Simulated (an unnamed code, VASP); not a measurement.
Zr3PbW3: VASP beside the unnamed code

```
Zr Pb W
1.0
     5.19033    0.00000    0.00000
     0.00000    5.19033    0.00000
     0.00000    0.00000    5.19033
Zr Pb W
3 1 3
Direct
  0.50000 0.50000 0.00000
  0.00000 0.50000 0.50000
  0.50000 0.00000 0.50000
  0.50000 0.50000 0.50000
  0.50000 0.00000 0.00000
  0.00000 0.50000 0.00000
  0.00000 0.00000 0.50000
```

Change from the starting cell: species swapped into the La3GaBr3 type (Pm-3m, No. 221).

Alike in both runs: task relaxation of cell and atoms; functional PBE; k mesh 4 × 4 × 4; occupations gaussian, width 0.1 eV; no spin polarisation.

```csv
,VASP,unnamed code
version,VASP 6.6.1,unnamed code
potentials or method,"VASP PAW PBE potentials, release 64 (Zr_sv, Pb_d, W_sv), cutoff 600 eV","scalar-relativistic, plane waves, PAW"
valence electrons in the cell,92,92
```

```csv
,VASP,unnamed code,unnamed code less VASP
"gap on the k mesh at the Fermi level, each at its own relaxed structure (eV)",none,none,-
relaxed volume (Å³/atom),24.16,24.10,-0.059
relaxed length of the cell vector where the two differ most in proportion (Å),5.530,5.526,-0.0045
```

A gap of «none» marks a metal or a gap that the smearing closes.

Spin-orbit coupling is off throughout. Noted on VASP's run: the volume moved by over 15 %.

Time and hardware:

- unnamed code: 25 s of wall time on 1 thread of an Arm Neoverse V2, started by `dft run input.yaml --threads 1 --pin off --max-ram 2048MiB --backend cpu --events-out ev --progress --plain --runs-dir out`.

Each run was timed once on a shared host, so it is rough. The unnamed code's time covers its whole relaxation, of 5 steps. The unnamed code was a development build.
